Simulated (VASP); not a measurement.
# PtSe2 in VASP: single point with PBE+D3(BJ)

Aim: the single point of PtSe2 with PBE+D3(BJ).

Program: VASP 6.6.1. These are calculated values, not measurements. Logs are shortened: lines on timing, memory, paths and dates and some standing lists are left out, and cuts for length are marked.

## Step 1: The cell of the first run

The cell holds a slab with vacuum, 3 atoms: a = 3.707 Å, b = 3.707 Å, c = 23.720 Å, α = 90.00°, β = 90.00°, γ = 120.00°.

## Step 2: Single point, PBE+D3(BJ)

Input file INCAR:

```
PREC = Accurate
ENCUT = 400
EDIFF = 1E-6
ISMEAR = 0
SIGMA = 0.04
LREAL = False
LASPH = True
NELM = 120
ALGO = Normal
ISIF = 2
LWAVE = False
LCHARG = True
LDIPOL = True
IDIPOL = 3
DIPOL = 0.5 0.5 0.622
GGA = PE
IVDW = 12
LELF = True
LVHAR = True
LVACPOTAV = True
NBANDS = 18
GGA_COMPAT = False
NELMDL = -8
```

Input file KPOINTS:

```
regular mesh
0
Gamma
  12 12 1
```

Input file POSCAR:

```
PtSe2
1.0
    3.7069206317      0.0000000000      0.0000000000
   -1.8534603159      3.2102874369      0.0000000000
    0.0000000000      0.0000000000     23.7200000000
Se Pt
2 1
Direct
    0.0000000000      0.0000000000      0.5666813335
    0.3333333333      0.6666666667      0.6780982513
    0.6666666667      0.3333333333      0.6222516020
```

Potentials or basis: VASP PAW PBE potentials, release 64 (Se, Pt).

Command:

```sh
$ cat potpaw_PBE.64/Se/POTCAR potpaw_PBE.64/Pt/POTCAR > POTCAR
$ mpirun -np 1 vasp_std > vasp.out
```

OUTCAR:

```text
PREC = Accurate
   ENCUT = 400
   EDIFF = 1E-6
   ISMEAR = 0
   LREAL = False
   LASPH = True
   NELM = 120
   ISIF = 2
   GGA = PE
   IVDW = 12
   NELMDL = -8
 IVDW          = 12

 ion  position               nearest neighbor table
   1  0.000  0.000  0.567-   3 2.51   3 2.51   3 2.51
   2  0.333  0.667  0.678-   3 2.52   3 2.52   3 2.52
   3  0.667  0.333  0.622-   1 2.51   1 2.51   1 2.51   2 2.52   2 2.52   2 2.52

  LATTYP: Found a hexagonal cell.
 ALAT       =     3.7069206317
 C/A-ratio  =     6.3988421541

  Lattice vectors:

 A1 = (   3.7069206317,   0.0000000000,   0.0000000000)
 A2 = (  -1.8534603159,   3.2102874369,   0.0000000000)
 A3 = (   0.0000000000,   0.0000000000,  23.7200000000)

Analysis of symmetry for initial positions (statically):
=====================================================================
 Subroutine PRICEL returns:
 Original cell was already a primitive cell.

 Routine SETGRP: Setting up the symmetry group for a
 hexagonal supercell.

 Subroutine GETGRP returns: Found  6 space group operations
 (whereof  6 operations were pure point group operations)
 out of a pool of 24 trial point group operations.

The static configuration has the point symmetry C_3v.

Analysis of symmetry for dynamics (positions and initial velocities):
=====================================================================
 Subroutine PRICEL returns:
 Original cell was already a primitive cell.

 Routine SETGRP: Setting up the symmetry group for a
 hexagonal supercell.

 Subroutine GETGRP returns: Found  6 space group operations
 (whereof  6 operations were pure point group operations)
 out of a pool of 24 trial point group operations.

The dynamic configuration has the point symmetry C_3v.

 Subroutine INISYM returns: Found  6 space group operations
 (whereof  6 operations are pure point group operations),
 and found     1 'primitive' translations

----------------------------------------------------------------------------------------

                                     Primitive cell

  volume of cell :     282.2747

  direct lattice vectors                    reciprocal lattice vectors
     3.706920632  0.000000000  0.000000000     0.269765689  0.155749293  0.000000000
    -1.853460316  3.210287437  0.000000000     0.000000000  0.311498587  0.000000000
     0.000000000  0.000000000 23.720000000     0.000000000  0.000000000  0.042158516

  length of vectors
     3.706920632  3.706920632 23.720000000     0.311498587  0.311498587  0.042158516

  position of ions in fractional coordinates (direct lattice)
     0.000000000  0.000000000  0.566681334
     0.333333333  0.666666667  0.678098251
     0.666666667  0.333333333  0.622251602

  ion indices of the primitive-cell ions
   primitive index   ion index
                 1           1
                 2           2
                 3           3

----------------------------------------------------------------------------------------

 KPOINTS: regular mesh

Automatic generation of k-mesh.
 Grid dimensions read from file:
 generate k-points for:   12   12    1

 Generating k-lattice:

  Cartesian coordinates                     Fractional coordinates (reciprocal lattice)
     0.022480474  0.012979108  0.000000000     0.083333333  0.000000000  0.000000000
     0.000000000  0.025958216  0.000000000     0.000000000  0.083333333  0.000000000
     0.000000000  0.000000000  0.042158516     0.000000000  0.000000000  1.000000000

  Length of vectors
     0.025958216  0.025958216  0.042158516

  Shift w.r.t. Gamma in fractional coordinates (k-lattice)
     0.000000000  0.000000000  0.000000000

 Subroutine IBZKPT returns following result:
 ===========================================

 Found     19 irreducible k-points:

 Following reciprocal coordinates:
            Coordinates               Weight
  0.000000  0.000000  0.000000      1.000000
  0.083333  0.000000  0.000000      6.000000
  0.166667  0.000000  0.000000      6.000000
  0.250000 -0.000000  0.000000      6.000000
  0.333333 -0.000000  0.000000      6.000000
  0.416667 -0.000000  0.000000      6.000000
[... 11 lines left out ...]
  0.333333  0.250000  0.000000     12.000000
  0.333333  0.333333  0.000000      2.000000
   k-points           NKPTS =     19   k-points in BZ     NKDIM =     19   number of bands    NBANDS=     18
   number of dos      NEDOS =    301   number of ions     NIONS =      3
   total plane-waves  NPLWV =  92160
   dimension x,y,z NGX =    24 NGY =   24 NGZ =  160
   dimension x,y,z NGXF=    48 NGYF=   48 NGZF=  320
   ions per type =               2   1
   NGX,Y,Z   is equivalent  to a cutoff of  10.76, 10.76, 11.21 a.u.
   NGXF,Y,Z  is equivalent  to a cutoff of  21.53, 21.53, 22.43 a.u.
 SYSTEM =  unknown system
   PREC   = accura    normal or accurate (medium, high low for compatibility)
   ISTART =      0    job   : 0-new  1-cont  2-samecut
   ICHARG =      2    charge: 1-file 2-atom 10-const
   ISPIN  =      1    spin polarized calculation?
   LNONCOLLINEAR =      F non collinear calculations
   LSORBIT =      F    spin-orbit coupling
   LASPH  =      T    aspherical Exc in radial PAW
   ENCUT  =  400.0 eV  29.40 Ry    5.42 a.u.   6.05  6.05 38.68*2*pi/ulx,y,z
   NELM   =    120;   NELMIN=  2; NELMDL= -8     # of ELM steps
   EDIFF  = 0.1E-05   stopping-criterion for ELM
   LREAL  =      F    real-space projection
   EDIFFG = 0.1E-04   stopping-criterion for IOM
   NSW    =      0    number of steps for IOM
   IBRION =     -1    ionic relax: 0-MD 1-quasi-New 2-CG
   NFREE  =      0    steps in history (QN), initial steepest desc. (CG)
   ISIF   =      2    stress and relaxation
   ISYM   =      2    0-nonsym 1-usesym 2-fastsym
   POTIM  = 0.5000    time-step for ionic-motion
   TEBEG  =    0.0;   TEEND  =   0.0 temperature during run
   PSTRESS=    0.0 pullay stress
   NELECT =      22.0000    total number of electrons
   NUPDOWN=      -1.0000    fix difference up-down
   EMIN   =  10.00;   EMAX   =-10.00  energy-range for DOS
   EFERMI =   0.00;   METHOD = LEGACY
   ISMEAR =     0;   SIGMA  =   0.04  broadening in eV -4-tet -1-fermi 0-gaus
   EFERMI_NEDOS =   21; number of points for ismear=-14 and -15
   IALGO  =     38    algorithm
   IMIX   =      4    mixing-type and parameters
     AMIX     =   0.40;   BMIX     =  1.00
     AMIX_MAG =   1.60;   BMIX_MAG =  1.00
  volume/ion in A,a.u.               =      94.09       634.96
  Fermi-wavevector in a.u.,A,eV,Ry     =   0.699292  1.321470  6.653371  0.489009
  Thomas-Fermi vector in A             =   1.783130
   LORBIT       =      0    0 simple, 1 ext, 2 COOP (PROOUT), +10 PAW based schemes
   GGA     = PE    functional components
   LHFCALC =     F    Hartree Fock is set to
   AEXX    =    0.0000 exact exchange contribution
   IVDW    =    12    specifies the selected vdW correction
   LEPSILON=     F    determine dielectric tensor
   LRPA    =     F    only Hartree local field effects (RPA)
 non-spin polarized calculation
 Gauss-broadening in eV      SIGMA  =   0.04
  energy-cutoff  :      400.00
  volume of cell :      282.27
 maximum number of plane-waves:      5184
   NGX = 13   NGY = 13   NGZ = 77

 dipolmoment           0.000000      0.000000      0.000089 electrons x Angstroem

 number of electron      22.0000001 magnetization

 dipolmoment           0.000000      0.000000     -0.000022 electrons x Angstroem

 Free energy of the ion-electron system (eV)
  ---------------------------------------------------
  ext. energy  EPLUGINS =         0.00000000
  ---------------------------------------------------
  free energy    TOTEN  =       -14.28647131 eV

  energy without entropy =      -14.28647131  energy(sigma->0) =      -14.28647131

 E-fermi :  -3.0330     XC(G=0):  -2.8576

 val. band max:       -3.2639509000   @ k =   0.0833   0.0000   0.0000
 cond. band min:      -1.8884645548   @ k =   0.2500  -0.0000   0.0000
 fundamental gap:      1.3754863453
 Fermi energy:        -3.0329567302

 k-point     1 :       0.0000    0.0000    0.0000
  band No.  band energies     occupation
      1     -17.3222      2.00000
      2     -15.5432      2.00000
      3      -8.4200      2.00000
      4      -8.3749      2.00000
      5      -8.3749      2.00000
      6      -6.1517      2.00000
[... 10 lines left out ...]
     17       2.4282      0.00000
     18       3.1127      0.00000

 k-point     2 :       0.0833    0.0000    0.0000
  band No.  band energies     occupation
      1     -17.2469      2.00000
      2     -15.5470      2.00000
      3      -8.3930      2.00000
      4      -8.3424      2.00000
      5      -8.3298      2.00000
      6      -6.2562      2.00000
[... 10 lines left out ...]
     17       2.7700      0.00000
     18       3.2569      0.00000

 k-point     3 :       0.1667    0.0000    0.0000
  band No.  band energies     occupation
      1     -17.0306      2.00000
      2     -15.5585      2.00000
      3      -8.4146      2.00000
      4      -8.2106      2.00000
      5      -8.1280      2.00000
      6      -6.6400      2.00000
[... 10 lines left out ...]
     17       3.0700      0.00000
     18       3.5285      0.00000

 k-point     4 :       0.2500   -0.0000    0.0000
  band No.  band energies     occupation
      1     -16.7044      2.00000
      2     -15.5779      2.00000
      3      -8.4181      2.00000
      4      -8.0689      2.00000
      5      -7.8827      2.00000
      6      -7.2117      2.00000
[... 270 lines left out ...]
      4      -8.1296      2.00000
      5      -7.6957      2.00000
      6      -7.0065      2.00000
[... 10 lines left out ...]
     17       5.2595      0.00000
     18       5.3527      0.00000

 k-point    18 :       0.3333    0.2500    0.0000
  band No.  band energies     occupation
      1     -15.7197      2.00000
      2     -15.6459      2.00000
      3      -8.8017      2.00000
      4      -8.1628      2.00000
      5      -7.7870      2.00000
      6      -6.8487      2.00000
[... 10 lines left out ...]
     17       5.3812      0.00000
     18       5.8159      0.00000

 k-point    19 :       0.3333    0.3333    0.0000
  band No.  band energies     occupation
      1     -15.6591      2.00000
      2     -15.6445      2.00000
      3      -8.5597      2.00000
      4      -8.1880      2.00000
      5      -8.1792      2.00000
      6      -6.7482      2.00000
[... 10 lines left out ...]
     17       5.5133      0.00000
     18       5.7419      0.00000

------------------------ aborting loop because EDIFF is reached ----------------------------------------

 Edisp (eV)   -0.89671

 E8    (eV) :    -0.4118

  FORCE on cell =-STRESS in cart. coord.  units (eV):
  Direction    XX          YY          ZZ          XY          YZ          ZX
  --------------------------------------------------------------------------------------
  -------------------------------------------------------------------------------------
  Total       0.04443     0.04443     0.06816    -0.00000     0.00000     0.00000
  in kB       0.25218     0.25218     0.38687    -0.00000     0.00000     0.00000
  external pressure =        0.30 kB  Pullay stress =        0.00 kB

 VOLUME and BASIS-vectors are now :
 -----------------------------------------------------------------------------
  energy-cutoff  :      400.00
  volume of cell :      282.27
      direct lattice vectors                 reciprocal lattice vectors
     3.706920632  0.000000000  0.000000000     0.269765689  0.155749293  0.000000000
    -1.853460316  3.210287437  0.000000000     0.000000000  0.311498587  0.000000000
     0.000000000  0.000000000 23.720000000     0.000000000  0.000000000  0.042158516

 POSITION                                       TOTAL-FORCE (eV/Angst)
 -----------------------------------------------------------------------------------
      0.00000      0.00000     13.44168         0.000000     -0.000000     -0.064259
     -0.00000      2.14019     16.08449        -0.000000      0.000000      0.010500
      1.85346      1.07010     14.75981        -0.000000      0.000000      0.053759
 -----------------------------------------------------------------------------------
    total drift:                                0.000000     -0.000000     -0.000627

  FREE ENERGIE OF THE ION-ELECTRON SYSTEM (eV)
  ---------------------------------------------------
  free  energy   TOTEN  =       -15.1831813118 eV

  energy  without entropy=      -15.1831813118  energy(sigma->0) =      -15.18318131

 vacuum level on the upper side and lower side of the slab         2.392         2.392
```

Wall time 1.8 min (1 thread of Intel Xeon (Emerald Rapids), shared host); peak memory 0.3 GiB.

Results:

| Property | Result |
| --- | --- |
| Free energy | -15.1832 eV |
| Largest force | 0.064 eV/Å |
| Band gap on the k mesh | 1.38 eV (least direct gap 1.66 eV) |
| Dispersion energy per atom | -0.299 eV |

Forces in eV/Å, atoms in the order of the input:
```
Se   0.000  0.000 -0.064
Se   0.000  0.000  0.011
Pt   0.000  0.000  0.054
```

Caveat: spin-orbit coupling is left out, which moves the levels of the heavy elements.
